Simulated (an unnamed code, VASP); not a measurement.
**GaSb in VASP and in the unnamed code**

```xyz
2
Lattice="-1.5178 2.4131 2.7006 1.5178 -2.4131 2.7006 1.5178 2.4131 -2.7006" Properties=species:S:1:pos:R:3 pbc="T T T"
Ga    0.0000    0.0000    0.0000
Sb    0.0000    0.0000    2.7006
```

Change from the starting cell: volume 19.782 Å^3 an atom, stretch along a over the lengths across it, relative to the relaxed cell 1.0000.

Alike in both runs: task single point; functional LDA; k mesh 18 × 18 × 18; occupations gaussian, width 0.15 eV; no spin polarisation.

|  | VASP | unnamed code |
| --- | --- | --- |
| version | VASP 6.6.1 | unnamed code |
| potentials or method | VASP PAW LDA potentials, release 64 (Ga_d, Sb) | scalar-relativistic, plane waves, PAW |
| plane-wave cutoff (eV) | 520 | 420 |
| valence electrons in the cell | 18 | 28 |

|  | VASP | unnamed code | unnamed code less VASP |
| --- | --- | --- | --- |
| gap on the k mesh at the Fermi level (eV) | none | none | - |
| pressure (GPa) | 10.0 | 9.7 | -0.31 |
| traceless stress, the component that is largest in VASP (GPa) | 0.19 | 0.18 | -0.010 |

The unnamed code warns that its potentials were made for another functional, while VASP's fit it. LDA's correlation is that of Perdew and Zunger in VASP and of Perdew and Wang (1992) in the unnamed code. A gap of «none» marks a metal or a gap that the smearing closes. VASP's potentials hold 18 valence electrons a cell and the unnamed code's 28, so a difference there can come from the potentials and not from the codes.

Spin-orbit coupling is off throughout.

Cost of the runs:

|  | VASP | unnamed code |
| --- | --- | --- |
| wall time | not given | 33 s |
| run on | 1 core | 2 threads |
| processor | Intel Xeon Platinum 8488C (Sapphire Rapids) | Arm Neoverse N1 |
| launch command | `mpirun -np 1 vasp_std > vasp.out` | `dft run input.yaml --threads 2 --pin off --max-ram 4096MiB --backend cpu --events-out ev --progress --plain --runs-dir out` |

Each run was timed once on a host shared with other jobs, which can slow it. A run may also have computed things that aren't shown. The unnamed code was a development build. These times show the scale of the cost.
